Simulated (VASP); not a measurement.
# Sb2Pt (Pa-3) in VASP: electric field gradients with PBE

Aim: the electric field gradients of Sb2Pt with PBE.

Everything below comes from runs of VASP 6.6.1. Logs are shortened: lines on timing, memory, paths and dates and some standing lists are left out, and cuts for length are marked.

**1. The cell of the first run**

It takes space group Pa-3 (No. 205, cubic). The conventional cell has a = 6.440 Å, b = 6.440 Å, c = 6.440 Å, α = 90.00°, β = 90.00°, γ = 90.00°. Within 3.7 Å of Sb (site symmetry 3) lie 3 Pt at 2.67 Å and 7 Sb at 2.79 to 3.60 Å. Within 3.5 Å of Pt (site symmetry -3) lie 6 Sb at 2.67 Å.

**2. Electric field gradients, PBE**

Contents of INCAR:

```
SYSTEM = Sb2Pt
PREC = Accurate
ENCUT = 430
EDIFF = 1E-8
ISMEAR = -1
SIGMA = 0.05
LREAL = .FALSE.
LASPH = .TRUE.
NELM = 120
ALGO = Normal
ISIF = 2
LWAVE = .FALSE.
LCHARG = .FALSE.
GGA = PE
LEFG = .TRUE.
NBANDS = 108
GGA_COMPAT = .FALSE.
```

Contents of KPOINTS:

```
regular mesh
0
G
  5 5 5
  0 0 0
```

Contents of POSCAR:

```
Sb2Pt
1.0
    6.4400000000      0.0000000000      0.0000000000
    0.0000000000      6.4400000000      0.0000000000
    0.0000000000      0.0000000000      6.4400000000
Sb Pt
8 4
Direct
    0.3750000000      0.3750000000      0.3750000000
    0.1250000000      0.6250000000      0.8750000000
    0.8750000000      0.1250000000      0.6250000000
    0.6250000000      0.8750000000      0.1250000000
    0.6250000000      0.6250000000      0.6250000000
    0.8750000000      0.3750000000      0.1250000000
    0.1250000000      0.8750000000      0.3750000000
    0.3750000000      0.1250000000      0.8750000000
    0.0000000000      0.0000000000      0.0000000000
    0.5000000000      0.0000000000      0.5000000000
    0.5000000000      0.5000000000      0.0000000000
    0.0000000000      0.5000000000      0.5000000000
```

Potentials or basis: VASP PAW PBE potentials, release 64 (Sb_d_GW, Pt_sv_GW).

Command:

```
$ cat potpaw_PBE.64/Sb_d_GW/POTCAR potpaw_PBE.64/Pt_sv_GW/POTCAR > POTCAR
$ mpirun -np 1 vasp_std > vasp.out
```

OUTCAR:

```text
SYSTEM = Sb2Pt
   PREC = Accurate
   ENCUT = 430
   EDIFF = 1E-8
   ISMEAR = -1
   LREAL = .FALSE.
   LASPH = .TRUE.
   NELM = 120
   ISIF = 2
   GGA = PE

 ion  position               nearest neighbor table
   1  0.375  0.375  0.375-  10 2.67  11 2.67  12 2.67   5 2.79
   2  0.125  0.625  0.875-   9 2.67  11 2.67  12 2.67   6 2.79
   3  0.875  0.125  0.625-   9 2.67  10 2.67  12 2.67   7 2.79
   4  0.625  0.875  0.125-   9 2.67  10 2.67  11 2.67   8 2.79
   5  0.625  0.625  0.625-  10 2.67  11 2.67  12 2.67   1 2.79
   6  0.875  0.375  0.125-   9 2.67  11 2.67  12 2.67   2 2.79
   7  0.125  0.875  0.375-   9 2.67  10 2.67  12 2.67   3 2.79
   8  0.375  0.125  0.875-   9 2.67  10 2.67  11 2.67   4 2.79
   9  0.000  0.000  0.000-   2 2.67   3 2.67   4 2.67   6 2.67   7 2.67   8 2.67
  10  0.500  0.000  0.500-   1 2.67   3 2.67   4 2.67   5 2.67   7 2.67   8 2.67
  11  0.500  0.500  0.000-   1 2.67   2 2.67   4 2.67   5 2.67   6 2.67   8 2.67
  12  0.000  0.500  0.500-   1 2.67   2 2.67   3 2.67   5 2.67   6 2.67   7 2.67

  LATTYP: Found a simple cubic cell.
 ALAT       =     6.4400000000

  Lattice vectors:

 A1 = (   6.4400000000,   0.0000000000,   0.0000000000)
 A2 = (   0.0000000000,   6.4400000000,   0.0000000000)
 A3 = (   0.0000000000,   0.0000000000,   6.4400000000)

Analysis of symmetry for initial positions (statically):
=====================================================================
 Subroutine PRICEL returns:
 Original cell was already a primitive cell.

 Routine SETGRP: Setting up the symmetry group for a
 simple cubic supercell.

 Subroutine GETGRP returns: Found 24 space group operations
 (whereof  6 operations were pure point group operations)
 out of a pool of 48 trial point group operations.

The static configuration has the point symmetry S_6 .
 The point group associated with its full space group is T_h .

Analysis of symmetry for dynamics (positions and initial velocities):
=====================================================================
 Subroutine PRICEL returns:
 Original cell was already a primitive cell.

 Routine SETGRP: Setting up the symmetry group for a
 simple cubic supercell.

 Subroutine GETGRP returns: Found 24 space group operations
 (whereof  6 operations were pure point group operations)
 out of a pool of 48 trial point group operations.

[... 1396 lines left out ...]
  volume of cell :      267.09
      direct lattice vectors                 reciprocal lattice vectors
     6.440000000  0.000000000  0.000000000     0.155279503  0.000000000  0.000000000
     0.000000000  6.440000000  0.000000000     0.000000000  0.155279503  0.000000000
     0.000000000  0.000000000  6.440000000     0.000000000  0.000000000  0.155279503

 POSITION                                       TOTAL-FORCE (eV/Angst)
 -----------------------------------------------------------------------------------
      2.41500      2.41500      2.41500        -0.054792     -0.054792     -0.054792
      0.80500      4.02500      5.63500         0.054792      0.054792     -0.054792
      5.63500      0.80500      4.02500        -0.054792      0.054792      0.054792
      4.02500      5.63500      0.80500         0.054792     -0.054792      0.054792
      4.02500      4.02500      4.02500         0.054792      0.054792      0.054792
      5.63500      2.41500      0.80500        -0.054792     -0.054792      0.054792
      0.80500      5.63500      2.41500         0.054792     -0.054792     -0.054792
      2.41500      0.80500      5.63500        -0.054792      0.054792     -0.054792
      0.00000      0.00000      0.00000         0.000000      0.000000      0.000000
      3.22000      0.00000      3.22000         0.000000      0.000000      0.000000
      3.22000      3.22000      0.00000         0.000000      0.000000      0.000000
      0.00000      3.22000      3.22000         0.000000      0.000000      0.000000
 -----------------------------------------------------------------------------------
    total drift:                                0.000000      0.000000      0.000000

  FREE ENERGIE OF THE ION-ELECTRON SYSTEM (eV)
  ---------------------------------------------------
  free  energy   TOTEN  =       -62.7395766883 eV

  energy  without entropy=      -62.7285036972  energy(sigma->0) =      -62.73404019

 Electric field gradients (V/A^2)
---------------------------------------------------------------------
 ion       V_xx      V_yy      V_zz      V_xy      V_xz      V_yz
---------------------------------------------------------------------
   1      -0.000     0.000    -0.000    28.408    28.408    28.408
   2       0.000     0.000    -0.000    28.408   -28.408   -28.408
   3      -0.000     0.000    -0.000   -28.408   -28.408    28.408
   4      -0.000     0.000    -0.000   -28.408    28.408   -28.408
   5      -0.000     0.000    -0.000    28.408    28.408    28.408
   6      -0.000    -0.000    -0.000    28.408   -28.408   -28.408
   7      -0.000     0.000    -0.000   -28.408   -28.408    28.408
   8      -0.000     0.000    -0.000   -28.408    28.408   -28.408
   9       0.000    -0.000    -0.000   -19.207   -19.207   -19.207
  10       0.000     0.000    -0.000   -19.207    19.207    19.207
  11       0.000     0.000    -0.000    19.207    19.207   -19.207
  12       0.000     0.000    -0.000    19.207   -19.207    19.207
---------------------------------------------------------------------

 Electric field gradients after diagonalization (V/A^2)
 (convention: |V_zz| > |V_xx| > |V_yy|)
----------------------------------------------------------------------
 ion       V_xx      V_yy      V_zz     asymmetry (V_yy - V_xx)/ V_zz
----------------------------------------------------------------------
   1     -28.408   -28.408    56.815       0.000
   2     -28.408   -28.408    56.815       0.000
   3     -28.408   -28.408    56.815       0.000
   4     -28.408   -28.408    56.815       0.000
   5     -28.408   -28.408    56.815       0.000
   6     -28.408   -28.408    56.815       0.000
   7     -28.408   -28.408    56.815       0.000
   8     -28.408   -28.408    56.815       0.000
   9      19.207    19.207   -38.414       0.000
  10      19.207    19.207   -38.414       0.000
  11      19.207    19.207   -38.414       0.000
  12      19.207    19.207   -38.414       0.000
----------------------------------------------------------------------

           NMR quadrupolar parameters

 Cq : quadrupolar parameter    Cq=e*Q*V_zz/h
 eta: asymmetry parameters     (V_yy - V_xx)/ V_zz
 Q  : nuclear electric quadrupole moment in mb (millibarn)
----------------------------------------------------------------------
 ion       Cq(MHz)       eta       Q (mb)
----------------------------------------------------------------------
   1       0.137       0.000       1.000
   2       0.137       0.000       1.000
   3       0.137       0.000       1.000
   4       0.137       0.000       1.000
   5       0.137       0.000       1.000
   6       0.137       0.000       1.000
   7       0.137       0.000       1.000
   8       0.137       0.000       1.000
   9      -0.093       0.000       1.000
  10      -0.093       0.000       1.000
  11      -0.093       0.000       1.000
  12      -0.093       0.000       1.000
----------------------------------------------------------------------
```

OSZICAR:

```text
N       E                     dE             d eps       ncg     rms          rms(c)
DAV:   1     0.560756578781E+04    0.56076E+04   -0.31346E+04  3304   0.154E+04
DAV:   2     0.231262002525E+04   -0.32949E+04   -0.31364E+04  3748   0.266E+03
DAV:   3     0.671248437715E+03   -0.16414E+04   -0.15962E+04  4264   0.908E+02
DAV:   4     0.158983014625E+03   -0.51227E+03   -0.49614E+03  4736   0.821E+02
[... 13 lines left out ...]
DAV:  18    -0.627395773078E+02   -0.10352E-05   -0.17761E-05  4328   0.287E-02    0.278E-02
DAV:  19    -0.627395769960E+02    0.31184E-06   -0.21387E-06  3288   0.107E-02    0.205E-02
DAV:  20    -0.627395766631E+02    0.33288E-06   -0.10142E-06  3304   0.893E-03    0.134E-02
DAV:  21    -0.627395766880E+02   -0.24924E-07   -0.49191E-07  2800   0.504E-03    0.381E-03
DAV:  22    -0.627395766883E+02   -0.29104E-09   -0.16244E-08  1584   0.305E-03
   1 F= -.62739577E+02 E0= -.62734040E+02  d E =-.110730E-01
```

stdout:

```text
POSCAR found type information on POSCAR SbPt
 POSCAR found :  2 types and      12 ions
 scaLAPACK will be used
 LDA part: xc-table for (Slater+PW92), standard interpolation
 POSCAR, INCAR and KPOINTS ok, starting setup
 FFT: planning ... GRIDC
 FFT: planning ... GRID_SOFT
 FFT: planning ... GRID
 WAVECAR not read
 entering main loop
ion   1

ion   2

ion   3

ion   4

ion   5

ion   6

ion   7

ion   8

ion   9

ion  10

ion  11

ion  12
```

Wall time 6.6 min (1 thread of Intel Xeon 6975P-C (Granite Rapids), shared host); peak memory 0.43 GiB.

Results:

```yaml
Free_energy: -62.7396 eV
Pressure: 5.5 GPa
Band_gap_on_the_k_mesh: zero (bands 96 and 97 overlap by 0.07 eV)
Largest_electric_field_gradient_by_atom: Sb +56.8; Pt -38.4 V/Å²
```

Electric field gradients, principal values (V/Å²):
```tsv
atom	least	middle	greatest (by size)
1 Sb	-28.408	-28.408	56.815
2 Sb	-28.408	-28.408	56.815
3 Sb	-28.408	-28.408	56.815
4 Sb	-28.408	-28.408	56.815
5 Sb	-28.408	-28.408	56.815
6 Sb	-28.408	-28.408	56.815
7 Sb	-28.408	-28.408	56.815
8 Sb	-28.408	-28.408	56.815
9 Pt	19.207	19.207	-38.414
10 Pt	19.207	19.207	-38.414
11 Pt	19.207	19.207	-38.414
12 Pt	19.207	19.207	-38.414
```

Caveat: the cell stands under pressure; without QUAD_EFG the Cq values of the log hold for a quadrupole moment of 1 mb, not for the nuclei; spin-orbit coupling is left out, which moves the levels of the heavy elements.
